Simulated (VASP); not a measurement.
A run of VASP 6.6.1 is set up as follows.

INCAR

```
SYSTEM = Cr
PREC = Accurate ; ENCUT = 600
EDIFF = 1E-7 ; ISMEAR = -1
SIGMA = 0.1 ; LREAL = .FALSE.
LASPH = .TRUE. ; NELM = 60
ALGO = Normal ; ISIF = 3
LWAVE = .FALSE. ; LCHARG = .FALSE.
GGA = B5 ; ALDAX = 1.0
AGGAX = 1.0 ; AGGAC = 1.0
ALDAC = 0.0 ; IBRION = 2
NSW = 80 ; EDIFFG = -0.01
```

File KPOINTS:

```
Automatic mesh
0
G
  14 14 8
  0 0 0
```

The input POSCAR:

```
Cr
1.0
    2.5692592270      0.0000000000      0.0000000000
   -1.2846296135      2.2250437595      0.0000000000
    0.0000000000      0.0000000000      4.1956003177
Cr
2
Direct
    0.3333333333      0.6666666667      0.2500000000
    0.6666666667      0.3333333333      0.7500000000
```

Potentials or basis: VASP PAW PBE potentials, release 64 (Cr_pv).

Run with:

```console
$ cat potpaw_PBE.64/Cr_pv/POTCAR > POTCAR
$ mpirun -np 1 vasp_std > vasp.out
```

**Question.** Predict the space group after relaxing (to 0.05 Å).

**Answer.** P6_3/mmc (No. 194).

**Question.** Predict the relaxed cell.

**Answer.** a = 2.508 Å, b = 2.508 Å, c = 4.526 Å, α = 90.00°, β = 90.00°, γ = 120.00°.

Step by step:
```
step  energy change (eV)  largest force (eV/Å)  pressure (GPa)  volume (Å³)
   1              0.0000                0.0000            5.48        23.99
   2             -0.0339                0.0000           -6.72        25.43
   3             -0.0360                0.0000           -4.62        25.14
   4             -0.0742                0.0000           -4.68        25.17
   5             -0.0856                0.0000           -4.34        25.17
   6             -0.0914                0.0000            1.85        24.42
   7             -0.0928                0.0000           -0.02        24.64
   8             -0.0928                0.0000           -0.02        24.64
   9             -0.0929                0.0000           -0.01        24.64
```

Caveat: the PAW data sets were made with another functional, which shifts forces and pressure a little; the run has no spin polarisation. Spin polarisation is off, so any magnetic state and its effect on volume and gap are missing.

The BLYP cell relaxation behind this (2 atoms in its input) took 4.4 min of wall time on one MPI rank of Intel Xeon 6975P-C. The host was shared with other jobs.
